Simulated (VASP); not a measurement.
# EuS (Fm-3m) in VASP: a series of runs, part 2 of 2

VASP 6.6.1. Earlier steps stand in the parts before.

### Step 3. Single point, r2SCAN, collinear spin, ferromagnetic start

This run uses another cell than the first one, of 24.84 Å³/atom.

Contents of POSCAR:

```
EuS
1.0
    0.0000000000      2.9176972248      2.9176972248
    2.9176972248      0.0000000000      2.9176972248
    2.9176972248      2.9176972248      0.0000000000
Eu S
1 1
Direct
    0.0000000000      0.0000000000      0.0000000000
    0.5000000000      0.5000000000      0.5000000000
```

Contents of INCAR.step1:

```
SYSTEM = EuS
  ALGO = Normal
  EDIFF = 1E-5
  ENCUT = 800
  GGA = PE
  GGA_COMPAT = .FALSE.
  ISMEAR = -1
  ISPIN = 2
  LASPH = .TRUE.
  LCHARG = .FALSE.
  LMAXMIX = 6
  LREAL = .FALSE.
  LWAVE = .TRUE.
  MAGMOM = 7 0
  NBANDS = 22
  NELM = 200
  PREC = Accurate
  SIGMA = 0.05
```

Contents of INCAR.step2:

```
SYSTEM = EuS
  ALGO = Normal
  EDIFF = 1E-6
  ENCUT = 800
  GGA_COMPAT = .FALSE.
  ISIF = 2
  ISMEAR = -1
  ISPIN = 2
  ISTART = 1
  LASPH = .TRUE.
  LCHARG = .TRUE.
  LELF = .TRUE.
  LMAXMIX = 6
  LMIXTAU = .TRUE.
  LORBIT = 11
  LREAL = .FALSE.
  LVHAR = .TRUE.
  LWAVE = .FALSE.
  MAGMOM = 7 0
  METAGGA = R2SCAN
  NBANDS = 22
  NELM = 200
  PREC = Accurate
  SIGMA = 0.05
```

Contents of KPOINTS:

```
k-points
0
G
  8 8 8
  0 0 0
```

Potentials or basis: VASP PAW PBE potentials, release 64 (Eu, S).

On the command line:

```bash
cat potpaw_PBE.64/Eu/POTCAR potpaw_PBE.64/S/POTCAR > POTCAR
cp INCAR.step1 INCAR
mpirun -np 1 vasp_std > vasp.out
cp INCAR.step2 INCAR
mpirun -np 1 vasp_std > vasp.out
```

It took 5.9 min on 1 thread of Intel Xeon Platinum 8488C (Sapphire Rapids), shared host; peak memory 0.39 GiB.

It converged, with:

* Free energy: -52.6384 eV
* Pressure: 0.7 GPa
* Band gap on the k mesh: zero (filled and empty bands overlap)
* Net moment: 6.98 μB per cell
* Site moments: Eu +6.51; S -0.08 μB
* Valence electrons inside the program's atomic spheres: Eu 14.83; S 3.79

Levels at points of the mesh, in eV from the Fermi level:
Spin up:
```csv
k point,band 11,band 12,band 13,band 14,band 15,band 16,band 17,band 18,band 19,band 20
"(0.00, 0.00, 0.00)",-0.32,-0.32,0.06,0.06,0.06,1.14,1.14,1.14,1.58,2.10
"(0.50, 0.00, 0.00)",-0.47,-0.35,-0.35,-0.32,-0.31,3.37,3.65,4.03,4.03,7.22
"(0.50, 0.50, 0.00)",-0.38,-0.38,-0.38,-0.32,-0.12,-0.12,3.33,3.96,5.11,5.12
```
Spin down:
| k point | band 5 | band 6 | band 7 | band 8 | band 9 | band 10 | band 11 | band 12 |
| --- | --- | --- | --- | --- | --- | --- | --- | --- |
| (0.00, 0.00, 0.00) | -14.38 | -2.92 | -2.92 | -2.92 | 2.00 | 2.00 | 2.00 | 2.30 |
| (0.50, 0.00, 0.00) | -13.16 | -5.59 | -4.19 | -4.19 | 3.32 | 4.57 | 5.26 | 5.26 |
| (0.50, 0.50, 0.00) | -14.03 | -4.04 | -3.26 | -3.26 | -0.19 | 4.42 | 4.93 | 5.58 |

Caveat: the PAW data sets were made with another functional, which shifts forces and pressure a little; spin-orbit coupling is left out, which moves the levels of the heavy elements; a cell with one magnetic atom can't hold antiferromagnetic order, which such compounds often take; semilocal functionals describe open f shells poorly, which spoils levels, moments and volumes. The state reached can hang on the start; a lower one may exist.

### Step 4. Single point, r2SCAN, collinear spin, ferromagnetic start

This run uses another cell than the first one, of 25.37 Å³/atom.

Contents of POSCAR:

```
EuS
1.0
    0.0000000000      2.9382450654      2.9382450654
    2.9382450654      0.0000000000      2.9382450654
    2.9382450654      2.9382450654      0.0000000000
Eu S
1 1
Direct
    0.0000000000      0.0000000000      0.0000000000
    0.5000000000      0.5000000000      0.5000000000
```

Contents of INCAR.step1:

```
PREC = Accurate
ENCUT = 800
ISMEAR = -1
SIGMA = 0.05
LREAL = False
LASPH = True
NELM = 200
ISPIN = 2
MAGMOM = 7 0
LMAXMIX = 6
NBANDS = 22
GGA = PE
ALGO = Normal
EDIFF = 1E-5
LWAVE = True
LCHARG = False
GGA_COMPAT = False
```

Contents of INCAR.step2:

```
PREC = Accurate
ENCUT = 800
EDIFF = 1E-6
ISMEAR = -1
SIGMA = 0.05
LREAL = False
LASPH = True
NELM = 200
ALGO = Normal
ISIF = 2
LWAVE = False
LCHARG = False
ISPIN = 2
MAGMOM = 7 0
LORBIT = 11
LMAXMIX = 6
METAGGA = R2SCAN
LMIXTAU = True
NBANDS = 22
ISTART = 1
GGA_COMPAT = False
```

Contents of KPOINTS:

```
regular mesh
0
Gamma
  8 8 8
```

On the command line:

```bash
cat potpaw_PBE.64/Eu/POTCAR potpaw_PBE.64/S/POTCAR > POTCAR
cp INCAR.step1 INCAR
mpirun -np 1 vasp_std > vasp.out
cp INCAR.step2 INCAR
mpirun -np 1 vasp_std > vasp.out
```

Run time: 6.5 min. Hardware: 1 thread of Intel Xeon Platinum 8488C (Sapphire Rapids), shared host; peak memory 0.39 GiB.

It converged, with:

| Quantity | Value |
| --- | --- |
| Free energy | -52.6390 eV |
| Pressure | -0.5 GPa |
| Band gap on the k mesh | zero (filled and empty bands overlap) |
| Net moment | 6.98 μB per cell |
| Site moments | Eu +6.52; S -0.08 μB |
| Valence electrons inside the program's atomic spheres | Eu 14.82; S 3.79 |

Levels at points of the mesh, in eV from the Fermi level:
Spin up:
| k point | band 12 | band 13 | band 14 | band 15 | band 16 | band 17 | band 18 | band 19 |
| --- | --- | --- | --- | --- | --- | --- | --- | --- |
| (0.00, 0.00, 0.00) | -0.32 | 0.04 | 0.04 | 0.04 | 1.16 | 1.16 | 1.16 | 1.45 |
| (0.50, 0.00, 0.00) | -0.35 | -0.35 | -0.31 | -0.31 | 3.30 | 3.58 | 3.97 | 3.97 |
| (0.50, 0.50, 0.00) | -0.37 | -0.37 | -0.31 | -0.13 | -0.13 | 3.30 | 3.84 | 4.99 |
Spin down:
```csv
k point,band 6,band 7,band 8,band 9,band 10,band 11
"(0.00, 0.00, 0.00)",-2.93,-2.93,-2.93,2.02,2.02,2.02
"(0.50, 0.00, 0.00)",-5.53,-4.15,-4.15,3.29,4.50,5.22
"(0.50, 0.50, 0.00)",-4.05,-3.27,-3.27,-0.14,4.39,4.79
```

Caveat: the PAW data sets were made with another functional, which shifts forces and pressure a little; spin-orbit coupling is left out, which moves the levels of the heavy elements; a cell with one magnetic atom can't hold antiferromagnetic order, which such compounds often take; semilocal functionals describe open f shells poorly, which spoils levels, moments and volumes.

### Step 5. The runs side by side

| level | cell | k mesh | cutoff (eV) | grid for exact exchange (PRECFOCK) | share of exact exchange | screening parameter | gap on the mesh (eV) | pressure (GPa) | moment (μB) |
| --- | --- | --- | --- | --- | --- | --- | --- | --- | --- |
| PBEsol-based screened hybrid with 25 % exact exchange | a = 4.173 Å, angles 60.0°, 2 atoms | 4 × 4 × 4 | 520 | Normal | 0.25 | 0.207 1/Å | 0.23 | -0.8 | 7.00 |
| r2SCAN | a = 4.126 Å, angles 60.0°, 2 atoms | 8 × 8 × 8 | 800 | - | - | - | none | 0.7 | 6.98 |
| r2SCAN | a = 4.155 Å, angles 60.0°, 2 atoms | 8 × 8 × 8 | 800 | - | - | - | none | -0.5 | 6.98 |

Alike in all rows: task single point; potentials or basis VASP PAW PBE potentials, release 64 (Eu, S); spin collinear, ferromagnetic start; smearing fermi-dirac 0.05 eV.

Caveats: some runs use coarse meshes; the PAW data sets were made with another functional, which shifts forces and pressure a little; spin-orbit coupling is left out, which moves the levels of the heavy elements; a cell with one magnetic atom can't hold antiferromagnetic order, which such compounds often take; semilocal functionals describe open f shells poorly, which spoils levels, moments and volumes (at least some runs).

Absolute energies hang on the potentials; compare differences alone.

### Step 6. How close it comes

Step 3. A measured gap of EuS is 1.72 eV (optical; 300 K; powder; “Crystal-field mediated electronic transitions of EuS up to 35 GPa”, 2022, pmc:8786971); the calculated 0.00 eV misses it by -1.72 eV. So large a miss can be the level of theory's own, or it may mean another phase, state or a wrong row. Spin-orbit coupling on Eu is left out. The value is that of r2SCAN on a finite k mesh, which can miss the band edges, without temperature or zero-point motion. The run's magnetic order (collinear spin, ferromagnetic start) needn't be the measured crystal's.

Step 4. Measured gap of EuS: 1.72 eV (optical; 300 K; powder; “Crystal-field mediated electronic transitions of EuS up to 35 GPa”, 2022, pmc:8786971). This calculation gives 0.00 eV (-1.72 eV). So large a miss can be the level of theory's own, or it may mean another phase, state or a wrong row. Spin-orbit coupling on Eu is left out. The value is that of r2SCAN on a finite k mesh, which can miss the band edges, without temperature or zero-point motion. The run's magnetic order (collinear spin, ferromagnetic start) needn't be the measured crystal's.
